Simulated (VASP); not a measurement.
# Li2Cd (Fd-3m) in VASP: notebook, part 2 of 2

VASP 6.6.1.

**6. Relaxation of cell and atoms, PBE**

Input file INCAR:

```
SYSTEM = Li2Cd
PREC = Accurate ; ENCUT = 600
EDIFF = 1E-6 ; ISMEAR = 0
SIGMA = 0.1 ; LREAL = .False.
LASPH = .True. ; NELM = 100
ALGO = Fast ; ISIF = 3
LWAVE = .False. ; LCHARG = .False.
GGA = PE ; IBRION = 2
NSW = 100 ; EDIFFG = -0.01
```

Input file KPOINTS:

```
Automatic mesh
0
Gamma
  8 8 8
  0 0 0
```

Input file POSCAR:

```
Li2Cd
1.0
    0.0000000000      3.9099803300      3.9099803300
    3.9099803300      0.0000000000      3.9099803300
    3.9099803300      3.9099803300      0.0000000000
Li Cd
4 2
Direct
    0.6250000000      0.6250000000      0.6250000000
    0.1250000000      0.6250000000      0.6250000000
    0.6250000000      0.6250000000      0.1250000000
    0.6250000000      0.1250000000      0.6250000000
    0.0000000000      0.0000000000      0.0000000000
    0.2500000000      0.2500000000      0.2500000000
```

Potentials or basis: VASP PAW PBE potentials, release 64 (Li_sv, Cd).

Launch:

```bash
$ cat potpaw_PBE.64/Li_sv/POTCAR potpaw_PBE.64/Cd/POTCAR > POTCAR
$ mpirun -np 1 vasp_std > vasp.out
```

OUTCAR:

```text
SYSTEM = Li2Cd
   PREC = Accurate
   ENCUT = 600
   EDIFF = 1E-6
   ISMEAR = 0
   LREAL = .False.
   LASPH = .True.
   NELM = 100
   ISIF = 3
   GGA = PE
   IBRION = 2
   NSW = 100
   EDIFFG = -0.01

 ion  position               nearest neighbor table
   1  0.625  0.625  0.625-
   2  0.125  0.625  0.625-
   3  0.625  0.625  0.125-
   4  0.625  0.125  0.625-
   5  0.000  0.000  0.000-   6 3.39   6 3.39   6 3.39   6 3.39
   6  0.250  0.250  0.250-   5 3.39   5 3.39   5 3.39   5 3.39

  LATTYP: Found a face centered cubic cell.
 ALAT       =     7.8199606600

  Lattice vectors:

 A1 = (   0.0000000000,   3.9099803300,   3.9099803300)
 A2 = (   3.9099803300,   0.0000000000,   3.9099803300)
 A3 = (   3.9099803300,   3.9099803300,   0.0000000000)

Analysis of symmetry for initial positions (statically):
=====================================================================
 Subroutine PRICEL returns:
 Original cell was already a primitive cell.

 Routine SETGRP: Setting up the symmetry group for a
 face centered cubic supercell.

 Subroutine GETGRP returns: Found 48 space group operations
 (whereof 24 operations were pure point group operations)
 out of a pool of 48 trial point group operations.

The static configuration has the point symmetry T_d .
 The point group associated with its full space group is O_h .

Analysis of symmetry for dynamics (positions and initial velocities):
=====================================================================
 Subroutine PRICEL returns:
 Original cell was already a primitive cell.

 Routine SETGRP: Setting up the symmetry group for a
 face centered cubic supercell.

 Subroutine GETGRP returns: Found 48 space group operations
 (whereof 24 operations were pure point group operations)
 out of a pool of 48 trial point group operations.

The dynamic configuration has the point symmetry T_d .
 The point group associated with its full space group is O_h .

 Subroutine INISYM returns: Found 48 space group operations
 (whereof 24 operations are pure point group operations),
 and found     1 'primitive' translations

----------------------------------------------------------------------------------------

                                     Primitive cell

  volume of cell :     119.5511

  direct lattice vectors                    reciprocal lattice vectors
     0.000000000  3.909980330  3.909980330    -0.127877881  0.127877881  0.127877881
     3.909980330  0.000000000  3.909980330     0.127877881 -0.127877881  0.127877881
     3.909980330  3.909980330  0.000000000     0.127877881  0.127877881 -0.127877881

  length of vectors
     5.529547211  5.529547211  5.529547211     0.221490987  0.221490987  0.221490987

  position of ions in fractional coordinates (direct lattice)
     0.625000000  0.625000000  0.625000000
     0.125000000  0.625000000  0.625000000
     0.625000000  0.625000000  0.125000000
     0.625000000  0.125000000  0.625000000
     0.000000000  0.000000000  0.000000000
     0.250000000  0.250000000  0.250000000

  ion indices of the primitive-cell ions
   primitive index   ion index
                 1           1
                 2           2
                 3           3
                 4           4
                 5           5
[... 54 lines left out ...]
 [... further k-points ...]
   k-points           NKPTS =     29   k-points in BZ     NKDIM =     29   number of bands    NBANDS=     22
   number of dos      NEDOS =    301   number of ions     NIONS =      6
   total plane-waves  NPLWV = 110592
   dimension x,y,z NGX =    48 NGY =   48 NGZ =   48
   dimension x,y,z NGXF=    96 NGYF=   96 NGZF=   96
   ions per type =               4   2
   NGX,Y,Z   is equivalent  to a cutoff of  14.43, 14.43, 14.43 a.u.
   NGXF,Y,Z  is equivalent  to a cutoff of  28.86, 28.86, 28.86 a.u.
 SYSTEM =  Li2Cd
   PREC   = accura    normal or accurate (medium, high low for compatibility)
   ISTART =      0    job   : 0-new  1-cont  2-samecut
   ICHARG =      2    charge: 1-file 2-atom 10-const
   ISPIN  =      1    spin polarized calculation?
   LNONCOLLINEAR =      F non collinear calculations
   LSORBIT =      F    spin-orbit coupling
   LASPH  =      T    aspherical Exc in radial PAW
   ENCUT  =  600.0 eV  44.10 Ry    6.64 a.u.  11.04 11.04 11.04*2*pi/ulx,y,z
   NELM   =    100;   NELMIN=  2; NELMDL= -5     # of ELM steps
   EDIFF  = 0.1E-05   stopping-criterion for ELM
   LREAL  =      F    real-space projection
   EDIFFG = -.1E-01   stopping-criterion for IOM
   NSW    =    100    number of steps for IOM
   IBRION =      2    ionic relax: 0-MD 1-quasi-New 2-CG
   NFREE  =      1    steps in history (QN), initial steepest desc. (CG)
   ISIF   =      3    stress and relaxation
   ISYM   =      2    0-nonsym 1-usesym 2-fastsym
   POTIM  = 0.5000    time-step for ionic-motion
   TEBEG  =    0.0;   TEEND  =   0.0 temperature during run
   PSTRESS=    0.0 pullay stress
   NELECT =      36.0000    total number of electrons
   NUPDOWN=      -1.0000    fix difference up-down
   EMIN   =  10.00;   EMAX   =-10.00  energy-range for DOS
   EFERMI =   0.00;   METHOD = LEGACY
   ISMEAR =     0;   SIGMA  =   0.10  broadening in eV -4-tet -1-fermi 0-gaus
   EFERMI_NEDOS =   21; number of points for ismear=-14 and -15
   IALGO  =     68    algorithm
   IMIX   =      4    mixing-type and parameters
     AMIX     =   0.40;   BMIX     =  1.00
     AMIX_MAG =   1.60;   BMIX_MAG =  1.00
  volume/ion in A,a.u.               =      19.93       134.46
  Fermi-wavevector in a.u.,A,eV,Ry     =   1.097298  2.073592 16.382258  1.204062
  Thomas-Fermi vector in A             =   2.233655
   LORBIT       =      0    0 simple, 1 ext, 2 COOP (PROOUT), +10 PAW based schemes
   GGA     = PE    functional components
   LHFCALC =     F    Hartree Fock is set to
   AEXX    =    0.0000 exact exchange contribution
   IVDW    =     0    specifies the selected vdW correction
   LEPSILON=     F    determine dielectric tensor
   LRPA    =     F    only Hartree local field effects (RPA)
 conjugate gradient relaxation of ions
 non-spin polarized calculation
 RMM-DIIS sequential band-by-band and
 Gauss-broadening in eV      SIGMA  =   0.10
  energy-cutoff  :      600.00
  volume of cell :      119.55
 maximum number of plane-waves:      4006
 NGX is ok and might be reduce to    48

--------------------------------------- Ionic step        1  -------------------------------------------

 number of electron      36.0000003 magnetization

 Free energy of the ion-electron system (eV)
  ---------------------------------------------------
  ext. energy  EPLUGINS =         0.00000000
  ---------------------------------------------------
  free energy    TOTEN  =        -9.64381325 eV

  energy without entropy =       -9.63293869  energy(sigma->0) =       -9.63837597

------------------------ aborting loop because EDIFF is reached ----------------------------------------

  FORCE on cell =-STRESS in cart. coord.  units (eV):
  Direction    XX          YY          ZZ          XY          YZ          ZX
  --------------------------------------------------------------------------------------
  -------------------------------------------------------------------------------------
  Total       -1.4865775     -1.4865775     -1.4865775      0.0000000      0.0000000     -0.0000000
  in kB      -19.9225271    -19.9225271    -19.9225271      0.0000000      0.0000000     -0.0000000
  external PRESSURE =     -19.9225271 kB  Pullay stress =       0.0000000 kB
[... 107 lines left out ...]
--------------------------------------- Ionic step        4  -------------------------------------------

 number of electron      35.9999993 magnetization

 Free energy of the ion-electron system (eV)
  ---------------------------------------------------
  ext. energy  EPLUGINS =         0.00000000
  ---------------------------------------------------
  free energy    TOTEN  =        -9.72916527 eV

  energy without entropy =       -9.71774631  energy(sigma->0) =       -9.72345579

 E-fermi :   1.9055     XC(G=0):  -9.0430

 val. band max:        1.9049673550   @ k =  -0.2500   0.2500   0.0000
 cond. band min:       1.9196990134   @ k =  -0.3750   0.2500   0.0000
 fundamental gap:      0.0147316584
 Fermi energy:         1.9055430480

 k-point     1 :       0.0000    0.0000    0.0000
  band No.  band energies     occupation
      1     -44.5763      2.00000
      2     -44.5217      2.00000
      3     -44.5217      2.00000
      4     -44.5217      2.00000
      5      -6.7515      2.00000
      6      -6.7515      2.00000
[... 589 lines left out ...]
     21       4.9407      0.00000
     22       4.9723      0.00000

 [... further k-points ...]

------------------------ aborting loop because EDIFF is reached ----------------------------------------

  FORCE on cell =-STRESS in cart. coord.  units (eV):
  Direction    XX          YY          ZZ          XY          YZ          ZX
  --------------------------------------------------------------------------------------
  -------------------------------------------------------------------------------------
  Total        0.0220446      0.0220446      0.0220446     -0.0000000      0.0000000      0.0000000
  in kB        0.3299918      0.3299918      0.3299918     -0.0000000      0.0000000      0.0000000
  external PRESSURE =       0.3299918 kB  Pullay stress =       0.0000000 kB
[... 21 lines left out ...]
  FREE ENERGIE OF THE ION-ELECTRON SYSTEM (eV)
  ---------------------------------------------------
  free  energy   TOTEN  =        -9.7291652734 eV

  energy  without entropy=       -9.7177463114  energy(sigma->0) =       -9.72345579

 reached required accuracy - stopping structural energy minimisation
```

Run time: 28 min. Hardware: 1 thread of Intel Xeon Platinum 8259CL at 2.50GHz (Skylake/Cascade Lake), shared host; peak memory 0.38 GiB.

Results:

```yaml
Free_energy: -9.7292 eV
Relaxed_volume: 17.84 Å³/atom
Relaxed_cell: a = 5.329 Å, b = 5.329 Å, c = 5.329 Å, α = 60.00°, β = 60.00°, γ = 60.00°
Space_group_after_relaxing_to_0.1_Å: Fd-3m (No. 227)
Energy_gained_by_relaxing: 14.2 meV/atom
Ionic_steps: 4
Pressure_after_relaxing: 0.0 GPa
Band_gap_on_the_k_mesh: zero (bands 18 and 19 overlap by 1.23 eV)
```

Step by step:
```tsv
step	energy change (eV)	largest force (eV/Å)	pressure (GPa)	volume (Å³)
1	0.0000	0.0000	-1.99	119.55
2	-0.0460	0.0000	-1.45	115.32
3	-0.0831	0.0000	-0.38	109.07
4	-0.0854	0.0000	0.03	107.03
```

Final structure:
```yaml
crystal:
  lattice:
    - [0.00000, 3.76843, 3.76843]
    - [3.76843, 0.00000, 3.76843]
    - [3.76843, 3.76843, 0.00000]
  atoms:
    - { symbol: Li, position: [0.62500, 0.62500, 0.62500] }
    - { symbol: Li, position: [0.12500, 0.62500, 0.62500] }
    - { symbol: Li, position: [0.62500, 0.62500, 0.12500] }
    - { symbol: Li, position: [0.62500, 0.12500, 0.62500] }
    - { symbol: Cd, position: [0.00000, 0.00000, 0.00000] }
    - { symbol: Cd, position: [0.25000, 0.25000, 0.25000] }
```

Caveat: the cutoff is under 1.25 times the usual one of these potentials, so pressure, stress and relaxed cells hold a basis-set (Pulay) error.

**7. Summary**

| task | cell | k mesh | cutoff (eV) | gap on the mesh (eV) | pressure (GPa) | relaxed volume (Å³/atom) |
| --- | --- | --- | --- | --- | --- | --- |
| single point | a = 5.530 Å, angles 60.0°, 6 atoms | 4 × 4 × 4 | 520 | none | - | - |
| single point | a = 5.343 Å, angles 60.0°, 6 atoms | 8 × 8 × 8 | 520 | none | - | - |
| single point | a = 5.343 Å, angles 60.0°, 6 atoms | 10 × 10 × 10 | 520 | none | - | - |
| relaxation of cell and atoms | relaxed from a = 5.343 Å, angles 60.0°, 6 atoms | 10 × 10 × 10 | 600 | none | 0.0 | 17.91 |
| relaxation of cell and atoms | relaxed from a = 5.530 Å, angles 60.0°, 6 atoms | 8 × 8 × 8 | 600 | none | 0.0 | 17.84 |

Alike in all rows: level PBE; potentials or basis VASP PAW PBE potentials, release 64 (Li_sv, Cd); no spin polarisation; smearing gaussian 0.1 eV.

Caveats: the cutoff is under 1.25 times the usual one of these potentials, so pressure, stress and relaxed cells hold a basis-set (Pulay) error.

Total energies depend on the potentials used, so only differences within one code and one set of settings carry meaning.

The gap in the log of VASP goes by the Fermi energy; the results here count the filled bands.